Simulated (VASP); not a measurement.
# SrCl2 (P1) in VASP: notebook

SrCl2 is run at these levels: LDA; tasks: single point.

All numbers are computed with VASP 6.6.1; they aren't measurements. Logs are shortened: lines on timing, memory, paths and dates and some standing lists are left out, and cuts for length are marked.

### 1 The cell of the first run

The typed cell holds 3 atoms: a = 4.933 Å, b = 4.933 Å, c = 4.933 Å, α = 60.00°, β = 60.00°, γ = 60.00°.

### 2 Single point, LDA

Input file INCAR:

```
PREC     = Accurate       # precision mode
ENCUT    = 520            # plane-wave cutoff, eV
EDIFF    = 1E-6           # SCF threshold, eV
ISMEAR   = 1              # smearing method
SIGMA    = 0.025          # smearing width, eV
LREAL    = False          # projectors in reciprocal space
LASPH    = True           # aspherical terms in the spheres
NELM     = 100            # most SCF steps
ALGO     = Normal         # electronic algorithm
ISIF     = 2              # what is computed and relaxed
LWAVE    = False          # write WAVECAR
LCHARG   = False          # write CHGCAR
GGA      = CA             # functional
NBANDS   = 19             # bands
```

Input file KPOINTS:

```
Automatic mesh
0
Gamma
  5 5 5
```

Input file POSCAR:

```
SrCl2
1.0
    0.0000000000      3.4883500000      3.4883500000
    3.4883500000      0.0000000000      3.4883500000
    3.4883500000      3.4883500000      0.0000000000
Sr Cl
1 2
Direct
   -0.0097240000     -0.0002240000     -0.0007080000
    0.7494120000      0.7559290000      0.7488050000
    0.2603750000      0.2503140000      0.2444680000
```

Potentials or basis: VASP PAW LDA potentials, release 64 (Sr_sv, Cl).

On the command line:

```
> cat potpaw_LDA.64/Sr_sv/POTCAR potpaw_LDA.64/Cl/POTCAR > POTCAR
> mpirun -np 1 vasp_std > vasp.out
```

OUTCAR:

```text
PREC = Accurate
   ENCUT = 520
   EDIFF = 1E-6
   ISMEAR = 1
   LREAL = False
   LASPH = True
   NELM = 100
   ISIF = 2
   GGA = CA

 ion  position               nearest neighbor table
   1  0.990  1.000  0.999-   3 2.94   2 2.96   2 3.02   3 3.02   3 3.04   2 3.05   2 3.06   3 3.09

   2  0.749  0.756  0.749-   1 2.96   1 3.02   1 3.05   1 3.06
   3  0.260  0.250  0.244-   1 2.94   1 3.02   1 3.04   1 3.09

  LATTYP: Found a face centered cubic cell.
 ALAT       =     6.9767000000

  Lattice vectors:

 A1 = (   0.0000000000,   3.4883500000,   3.4883500000)
 A2 = (   3.4883500000,   0.0000000000,   3.4883500000)
 A3 = (   3.4883500000,   3.4883500000,   0.0000000000)

Analysis of symmetry for initial positions (statically):
=====================================================================
 Subroutine PRICEL returns:
 Original cell was already a primitive cell.

 Routine SETGRP: Setting up the symmetry group for a
 face centered cubic supercell.

 Subroutine GETGRP returns: Found  1 space group operations
 (whereof  1 operations were pure point group operations)
 out of a pool of 48 trial point group operations.

The static configuration has the point symmetry C_1 .

Analysis of symmetry for dynamics (positions and initial velocities):
=====================================================================
 Subroutine PRICEL returns:
 Original cell was already a primitive cell.

 Routine SETGRP: Setting up the symmetry group for a
 face centered cubic supercell.

 Subroutine GETGRP returns: Found  1 space group operations
 (whereof  1 operations were pure point group operations)
 out of a pool of 48 trial point group operations.

The dynamic configuration has the point symmetry C_1 .

 Subroutine INISYM returns: Found  1 space group operations
 (whereof  1 operations are pure point group operations),
 and found     1 'primitive' translations

----------------------------------------------------------------------------------------

                                     Primitive cell

  volume of cell :      84.8966

  direct lattice vectors                    reciprocal lattice vectors
     0.000000000  3.488350000  3.488350000    -0.143334241  0.143334241  0.143334241
     3.488350000  0.000000000  3.488350000     0.143334241 -0.143334241  0.143334241
     3.488350000  3.488350000  0.000000000     0.143334241  0.143334241 -0.143334241

  length of vectors
     4.933271880  4.933271880  4.933271880     0.248262188  0.248262188  0.248262188

  position of ions in fractional coordinates (direct lattice)
     0.990276000  0.999776000  0.999292000
     0.749412000  0.755929000  0.748805000
     0.260375000  0.250314000  0.244468000

  ion indices of the primitive-cell ions
   primitive index   ion index
                 1           1
                 2           2
                 3           3

----------------------------------------------------------------------------------------

 KPOINTS: Automatic mesh

Automatic generation of k-mesh.
 Grid dimensions read from file:
 generate k-points for:    5    5    5

 Generating k-lattice:

  Cartesian coordinates                     Fractional coordinates (reciprocal lattice)
    -0.028666848  0.028666848  0.028666848     0.200000000  0.000000000  0.000000000
     0.028666848 -0.028666848  0.028666848     0.000000000  0.200000000  0.000000000
     0.028666848  0.028666848 -0.028666848     0.000000000  0.000000000  0.200000000

  Length of vectors
     0.049652438  0.049652438  0.049652438

  Shift w.r.t. Gamma in fractional coordinates (k-lattice)
     0.000000000  0.000000000  0.000000000

 Subroutine IBZKPT returns following result:
 ===========================================

 Found     63 irreducible k-points:

 Following reciprocal coordinates:
            Coordinates               Weight
  0.000000  0.000000  0.000000      1.000000
  0.200000  0.000000  0.000000      2.000000
  0.000000  0.200000  0.000000      2.000000
  0.000000  0.000000  0.200000      2.000000
  0.200000  0.200000  0.200000      2.000000
  0.400000  0.000000  0.000000      2.000000
[... 16 lines left out ...]
  0.200000  0.400000  0.400000      2.000000
  0.400000  0.000000  0.200000      2.000000
 [... further k-points ...]
   k-points           NKPTS =     63   k-points in BZ     NKDIM =     63   number of bands    NBANDS=     19
   number of dos      NEDOS =    301   number of ions     NIONS =      3
   total plane-waves  NPLWV =  64000
   dimension x,y,z NGX =    40 NGY =   40 NGZ =   40
   dimension x,y,z NGXF=    80 NGYF=   80 NGZF=   80
   ions per type =               1   2
   NGX,Y,Z   is equivalent  to a cutoff of  13.48, 13.48, 13.48 a.u.
   NGXF,Y,Z  is equivalent  to a cutoff of  26.96, 26.96, 26.96 a.u.
 SYSTEM =  unknown system
   PREC   = accura    normal or accurate (medium, high low for compatibility)
   ISTART =      0    job   : 0-new  1-cont  2-samecut
   ICHARG =      2    charge: 1-file 2-atom 10-const
   ISPIN  =      1    spin polarized calculation?
   LNONCOLLINEAR =      F non collinear calculations
   LSORBIT =      F    spin-orbit coupling
   LASPH  =      T    aspherical Exc in radial PAW
   ENCUT  =  520.0 eV  38.22 Ry    6.18 a.u.   9.17  9.17  9.17*2*pi/ulx,y,z
   NELM   =    100;   NELMIN=  2; NELMDL= -5     # of ELM steps
   EDIFF  = 0.1E-05   stopping-criterion for ELM
   LREAL  =      F    real-space projection
   EDIFFG = 0.1E-04   stopping-criterion for IOM
   NSW    =      0    number of steps for IOM
   IBRION =     -1    ionic relax: 0-MD 1-quasi-New 2-CG
   NFREE  =      0    steps in history (QN), initial steepest desc. (CG)
   ISIF   =      2    stress and relaxation
   ISYM   =      2    0-nonsym 1-usesym 2-fastsym
   POTIM  = 0.5000    time-step for ionic-motion
   TEBEG  =    0.0;   TEEND  =   0.0 temperature during run
   PSTRESS=    0.0 pullay stress
   NELECT =      24.0000    total number of electrons
   NUPDOWN=      -1.0000    fix difference up-down
   EMIN   =  10.00;   EMAX   =-10.00  energy-range for DOS
   EFERMI =   0.00;   METHOD = LEGACY
   ISMEAR =     1;   SIGMA  =   0.03  broadening in eV -4-tet -1-fermi 0-gaus
   EFERMI_NEDOS =   21; number of points for ismear=-14 and -15
   IALGO  =     38    algorithm
   IMIX   =      4    mixing-type and parameters
     AMIX     =   0.40;   BMIX     =  1.00
     AMIX_MAG =   1.60;   BMIX_MAG =  1.00
  volume/ion in A,a.u.               =      28.30       190.97
  Fermi-wavevector in a.u.,A,eV,Ry     =   1.074439  2.030396 15.706833  1.154420
  Thomas-Fermi vector in A             =   2.210267
   LORBIT       =      0    0 simple, 1 ext, 2 COOP (PROOUT), +10 PAW based schemes
   GGA     = CA    functional components
   LHFCALC =     F    Hartree Fock is set to
   AEXX    =    0.0000 exact exchange contribution
   IVDW    =     0    specifies the selected vdW correction
   LEPSILON=     F    determine dielectric tensor
   LRPA    =     F    only Hartree local field effects (RPA)
 non-spin polarized calculation
 Methfessel and Paxton  Order N= 1 SIGMA  =   0.03
  energy-cutoff  :      520.00
  volume of cell :       84.90
 maximum number of plane-waves:      2293
 NGX is ok and might be reduce to    40

 number of electron      24.0000000 magnetization

 Free energy of the ion-electron system (eV)
  ---------------------------------------------------
  ext. energy  EPLUGINS =         0.00000000
  ---------------------------------------------------
  free energy    TOTEN  =       -14.01644623 eV

  energy without entropy =      -14.01659245  energy(sigma->0) =      -14.01649497

 E-fermi :  -0.0886     XC(G=0):  -8.7987

 val. band max:       -0.1054208592   @ k =   0.2000  -0.4000  -0.4000
 cond. band min:       4.8444491314   @ k =   0.0000   0.0000   0.0000
 fundamental gap:      4.9498699907
 Fermi energy:        -0.0886498300

 k-point     1 :       0.0000    0.0000    0.0000
  band No.  band energies     occupation
      1     -32.7298      2.00000
      2     -14.8368      2.00000
      3     -14.8326      2.00000
      4     -14.8314      2.00000
      5     -13.2737      2.00000
      6     -12.3940      2.00000
[... 11 lines left out ...]
     18       8.6663      0.00000
     19       9.1185      0.00000

 k-point     2 :       0.2000    0.0000    0.0000
  band No.  band energies     occupation
      1     -32.7286      2.00000
      2     -14.9673      2.00000
      3     -14.8384      2.00000
      4     -14.8366      2.00000
      5     -13.0503      2.00000
      6     -12.4750      2.00000
[... 11 lines left out ...]
     18       8.3956      0.00000
     19       9.5153      0.00000

 k-point     3 :       0.0000    0.2000    0.0000
  band No.  band energies     occupation
      1     -32.7286      2.00000
      2     -14.9553      2.00000
      3     -14.8408      2.00000
      4     -14.8371      2.00000
      5     -13.0680      2.00000
      6     -12.4684      2.00000
[... 11 lines left out ...]
     18       8.5007      0.00000
     19       9.4447      0.00000

 k-point     4 :       0.0000    0.0000    0.2000
  band No.  band energies     occupation
      1     -32.7286      2.00000
      2     -14.9559      2.00000
      3     -14.8408      2.00000
      4     -14.8372      2.00000
      5     -13.0667      2.00000
      6     -12.4690      2.00000
[... 11 lines left out ...]
     18       8.4906      0.00000
     19       9.4451      0.00000

 k-point     5 :       0.2000    0.2000    0.2000
  band No.  band energies     occupation
      1     -32.7286      2.00000
      2     -14.9598      2.00000
      3     -14.8394      2.00000
      4     -14.8364      2.00000
      5     -13.0633      2.00000
      6     -12.4703      2.00000
[... 11 lines left out ...]
     18       8.4775      0.00000
     19       9.5005      0.00000

 k-point     6 :       0.4000    0.0000    0.0000
  band No.  band energies     occupation
      1     -32.7266      2.00000
      2     -15.1265      2.00000
      3     -14.8474      2.00000
      4     -14.8450      2.00000
      5     -12.8413      2.00000
      6     -12.4907      2.00000
[... 11 lines left out ...]
     18       8.3207      0.00000
     19       8.3383      0.00000

 k-point     7 :       0.0000    0.4000    0.0000
  band No.  band energies     occupation
      1     -32.7267      2.00000
      2     -15.1043      2.00000
      3     -14.8507      2.00000
      4     -14.8452      2.00000
      5     -12.8766      2.00000
      6     -12.4810      2.00000
[... 11 lines left out ...]
     18       8.4184      0.00000
     19       8.4800      0.00000

 k-point     8 :       0.0000    0.0000    0.4000
  band No.  band energies     occupation
      1     -32.7267      2.00000
      2     -15.1057      2.00000
      3     -14.8506      2.00000
      4     -14.8453      2.00000
      5     -12.8737      2.00000
      6     -12.4820      2.00000
[... 256 lines left out ...]
 k-point    20 :       0.4000    0.4000    0.2000
  band No.  band energies     occupation
      1     -32.7266      2.00000
      2     -15.0933      2.00000
      3     -14.8847      2.00000
      4     -14.8542      2.00000
      5     -12.7523      2.00000
      6     -12.5651      2.00000
[... 11 lines left out ...]
     18       8.2649      0.00000
     19       9.2396      0.00000

 k-point    21 :       0.0000    0.2000    0.4000
  band No.  band energies     occupation
      1     -32.7266      2.00000
      2     -15.0912      2.00000
      3     -14.8860      2.00000
      4     -14.8555      2.00000
      5     -12.7554      2.00000
      6     -12.5611      2.00000
[... 11 lines left out ...]
     18       8.2762      0.00000
     19       9.2234      0.00000

 k-point    22 :      -0.2000    0.2000   -0.2000
  band No.  band energies     occupation
      1     -32.7266      2.00000
      2     -15.0880      2.00000
      3     -14.8885      2.00000
      4     -14.8543      2.00000
      5     -12.7568      2.00000
      6     -12.5624      2.00000
[... 11 lines left out ...]
     18       8.2634      0.00000
     19       9.2187      0.00000

 k-point    23 :       0.2000    0.4000    0.4000
  band No.  band energies     occupation
      1     -32.7266      2.00000
      2     -15.0864      2.00000
      3     -14.8945      2.00000
      4     -14.8525      2.00000
      5     -12.7474      2.00000
      6     -12.5684      2.00000
[... 11 lines left out ...]
     18       8.1886      0.00000
     19       9.2430      0.00000

 k-point    24 :       0.4000    0.0000    0.2000
  band No.  band energies     occupation
      1     -32.7265      2.00000
      2     -15.1013      2.00000
      3     -14.8852      2.00000
      4     -14.8538      2.00000
      5     -12.7320      2.00000
      6     -12.5740      2.00000
[... 11 lines left out ...]
     18       8.2569      0.00000
     19       9.2506      0.00000

 [... further k-points ...]

------------------------ aborting loop because EDIFF is reached ----------------------------------------

  FORCE on cell =-STRESS in cart. coord.  units (eV):
  Direction    XX          YY          ZZ          XY          YZ          ZX
  --------------------------------------------------------------------------------------
  -------------------------------------------------------------------------------------
  Total       -1.4035459     -1.4035778     -1.4047353     -0.0373876      0.1016712     -0.0451848
  in kB      -26.4878711    -26.4884729    -26.5103179     -0.7055826      1.9187494     -0.8527326
  external PRESSURE =     -26.4955540 kB  Pullay stress =       0.0000000 kB

 VOLUME and BASIS-vectors are now :
 -----------------------------------------------------------------------------
  energy-cutoff  :      520.00
  volume of cell :       84.90
      direct lattice vectors                 reciprocal lattice vectors
     0.000000000  3.488350000  3.488350000    -0.143334241  0.143334241  0.143334241
     3.488350000  0.000000000  3.488350000     0.143334241 -0.143334241  0.143334241
     3.488350000  3.488350000  0.000000000     0.143334241  0.143334241 -0.143334241

 POSITION                                       TOTAL-FORCE (eV/Angst)
 -----------------------------------------------------------------------------------
      6.97345      6.94031      6.94200        -0.005472      0.110193      0.155277
      5.24904      5.22631      5.25116        -0.074694     -0.011936     -0.042085
      1.72597      1.76107      1.78146         0.080166     -0.098257     -0.113193
 -----------------------------------------------------------------------------------
    total drift:                                0.000017     -0.000046     -0.000070

  FREE ENERGIE OF THE ION-ELECTRON SYSTEM (eV)
  ---------------------------------------------------
  free  energy   TOTEN  =       -14.0164462325 eV

  energy  without entropy=      -14.0165924488  energy(sigma->0) =      -14.01649497
```

Wall time 49 s (1 thread of AMD EPYC 9R45 (Zen 5), shared host); peak memory 0.22 GiB.

What came out:

| Item | Value |
| --- | --- |
| Free energy | -14.0164 eV |
| Pressure | -2.6 GPa |
| Largest force | 0.190 eV/Å |
| Band gap on the k mesh | 4.95 eV (least direct gap 5.23 eV) |

Forces in eV/Å, atoms in the order of the input:
```
Sr  -0.005  0.110  0.155
Cl  -0.075 -0.012 -0.042
Cl   0.080 -0.098 -0.113
```

A k mesh can miss the band edges. LDA gaps usually lie below the measured ones, often by a third to a half.

### 3 Single point, LDA

Input file INCAR:

```
SYSTEM = SrCl2
PREC = Accurate ; ENCUT = 520
EDIFF = 1E-7 ; ISMEAR = 1
SIGMA = 0.01 ; LREAL = .FALSE.
LASPH = .TRUE. ; NELM = 80
ALGO = Normal ; ISIF = 2
LWAVE = .FALSE. ; LCHARG = .FALSE.
GGA = CA ; NBANDS = 19
```

Input file KPOINTS:

```
Automatic mesh
0
G
  5 5 5
  0 0 0
```

POSCAR is that of step 2.

Potentials or basis: VASP PAW LDA potentials, release 64 (Sr_sv, Cl).

On the command line:

```
> cat potpaw_LDA.64/Sr_sv/POTCAR potpaw_LDA.64/Cl/POTCAR > POTCAR
> mpirun -np 1 vasp_std > vasp.out
```

Wall time 53 s (1 thread of AMD EPYC 9R45 (Zen 5), shared host); peak memory 0.22 GiB.

Results (log left out):

* Free energy: -14.0166 eV
* Pressure: -2.6 GPa
* Largest force: 0.190 eV/Å
* Band gap on the k mesh: 4.95 eV (least direct gap 5.23 eV)

Forces on the atoms (eV/Å):
```
Sr  -0.005  0.110  0.155
Cl  -0.075 -0.012 -0.042
Cl   0.080 -0.098 -0.113
```

Stress tensor (GPa, compression positive):
```
-2.63 -0.07 -0.09
-0.07 -2.65  0.19
-0.09  0.19 -2.66
```

Levels at points of the mesh, in eV from the valence-band top:
```tsv
k point	band 8	band 9	band 10	band 11	band 12	band 13	band 14	band 15	band 16	band 17
(0.00, 0.00, 0.00)	-2.12	-2.12	-0.29	-0.28	-0.28	4.95	5.89	5.90	8.70	8.71
```

### 4 Single point, LDA

Input file INCAR:

```
PREC = Accurate
ENCUT = 520
EDIFF = 1E-6
ISMEAR = 1
SIGMA = 0.005
LREAL = F
LASPH = T
NELM = 60
ALGO = Normal
ISIF = 2
LWAVE = F
LCHARG = F
GGA = CA
NBANDS = 19
```

Input file KPOINTS:

```
regular mesh
0
Gamma
  5 5 5
```

POSCAR is that of step 3.

On the command line:

```
> cat potpaw_LDA.64/Sr_sv/POTCAR potpaw_LDA.64/Cl/POTCAR > POTCAR
> mpirun -np 1 vasp_std > vasp.out
```

Run time: 50 s. Hardware: 1 thread of AMD EPYC 9R45 (Zen 5), shared host; peak memory 0.22 GiB.

It converged, with:

```yaml
Free_energy: -14.0166 eV
Pressure: -2.6 GPa
Largest_force: 0.191 eV/Å
Band_gap_on_the_k_mesh: 4.95 eV (least direct gap 5.23 eV)
```

Forces in eV/Å, atoms in the order of the input:
```
Sr  -0.005  0.110  0.155
Cl  -0.075 -0.012 -0.042
Cl   0.080 -0.098 -0.113
```

Stress tensor (GPa, compression positive):
```
-2.64 -0.07 -0.09
-0.07 -2.65  0.19
-0.09  0.19 -2.66
```

Levels at points of the mesh, in eV from the valence-band top:
```tsv
k point	band 8	band 9	band 10	band 11	band 12	band 13	band 14	band 15	band 16	band 17
(0.00, 0.00, 0.00)	-2.12	-2.12	-0.29	-0.28	-0.28	4.95	5.89	5.90	8.70	8.71
```

### 5 The runs side by side

| smearing | gap on the mesh (eV) | pressure (GPa) | largest force (eV/Å) |
| --- | --- | --- | --- |
| methfessel-paxton 0.025 eV | 4.95 | -2.6 | 0.19 |
| methfessel-paxton 0.01 eV | 4.95 | -2.6 | 0.19 |
| methfessel-paxton 0.005 eV | 4.95 | -2.6 | 0.19 |

Alike in all rows: task single point; level LDA; potentials or basis VASP PAW LDA potentials, release 64 (Sr_sv, Cl); no spin polarisation; cell as given; k mesh 5 × 5 × 5; cutoff (eV) 520.

Total energies depend on the potentials used, so only differences within one code and one set of settings carry meaning.
